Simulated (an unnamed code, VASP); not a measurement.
**MnSb, level by level in two programs**

```
Sb Mn
1.0
     4.15000    0.00000    0.00000
    -2.07500    3.59401    0.00000
     0.00000    0.00000    5.78000
Sb Mn
2 2
Direct
  0.66667 0.33333 0.75000
  0.33333 0.66667 0.25000
  0.00000 0.00000 0.50000
  0.00000 0.00000 0.00000
```

Single points on this cell with VASP 6.6.1 and the unnamed code. Each row is one pair of runs. Alike in all rows: spin: collinear, typed start; the unnamed code's potentials, cutoff: unnamed-code PAW, 420 eV.

| level | k mesh | smearing | VASP's potentials, cutoff | gap on the k mesh at the Fermi level (eV), VASP | gap on the k mesh at the Fermi level (eV), the unnamed code | pressure (GPa), VASP | pressure (GPa), the unnamed code | net moment per atom (μB), VASP | net moment per atom (μB), the unnamed code |
| --- | --- | --- | --- | --- | --- | --- | --- | --- | --- |
| PBE | 6 × 6 × 4 | fermi-dirac, width 0.05 eV | VASP PAW PBE potentials, release 64 (Sb_d_GW, Mn_sv), 680 eV | - | - | 20.1 | 20.3 | 3.00 | 3.00 |
| LDA | 7 × 7 × 5 | fermi-dirac, width 0.05 eV | VASP PAW LDA potentials, release 64 (Sb_d_GW, Mn_sv), 680 eV | none | none | -11.4 | -10.6 | 1.60 | 1.63 |
| PBEsol | 6 × 6 × 4 | fermi-dirac, width 0.05 eV | VASP PAW PBE potentials, release 64 (Sb_d_GW, Mn_sv), 680 eV | - | - | 16.4 | 16.6 | 3.00 | 3.00 |
| PBE | 7 × 7 × 5 | fermi-dirac, width 0.05 eV | VASP PAW PBE potentials, release 64 (Sb, Mn_pv), 520 eV | none | none | -3.2 | -3.2 | 1.68 | 1.68 |
| PBE | 7 × 7 × 5 | gaussian, width 0.013 eV | VASP PAW PBE potentials, release 64 (Sb, Mn_pv), 520 eV | none | none | -3.4 | -3.4 | 1.67 | 1.67 |
| PBE | 7 × 7 × 5 | gaussian, width 0.014 eV | VASP PAW PBE potentials, release 64 (Sb, Mn_pv), 520 eV | none | none | -3.4 | -3.4 | 1.67 | 1.67 |
| PBE | 7 × 7 × 5 | gaussian, width 0.015 eV | VASP PAW PBE potentials, release 64 (Sb, Mn_pv), 520 eV | none | none | -3.4 | -3.4 | 1.67 | 1.67 |
| PBE | 7 × 7 × 5 | gaussian, width 0.016 eV | VASP PAW PBE potentials, release 64 (Sb, Mn_pv), 520 eV | none | none | -3.4 | -3.4 | 1.67 | 1.67 |

Pressure (GPa): the two programs differ by at most 0.8; net moment per atom (μB): the two programs differ by at most 0.031.

VASP's potentials hold 36 valence electrons a cell and the unnamed code's 60 in some rows, so a difference there can come from the potentials and not from the codes.

A gap of «none» marks a metal or a gap that the smearing closes.

Neither program's run includes spin-orbit coupling.

Wall times: PBEsol single point in the unnamed code, 1.8 s on 2 threads; LDA single point in the unnamed code, 7.7 s on 2 threads; PBE single point in the unnamed code (6 runs), 5.2 to 19 s each on 2 threads. They ran on various AMD EPYC, Arm Neoverse and Intel Xeon processors. The times give a sense of scale, and aren't a controlled comparison. The hosts were shared, so the times are rough. The unnamed code was a development build.
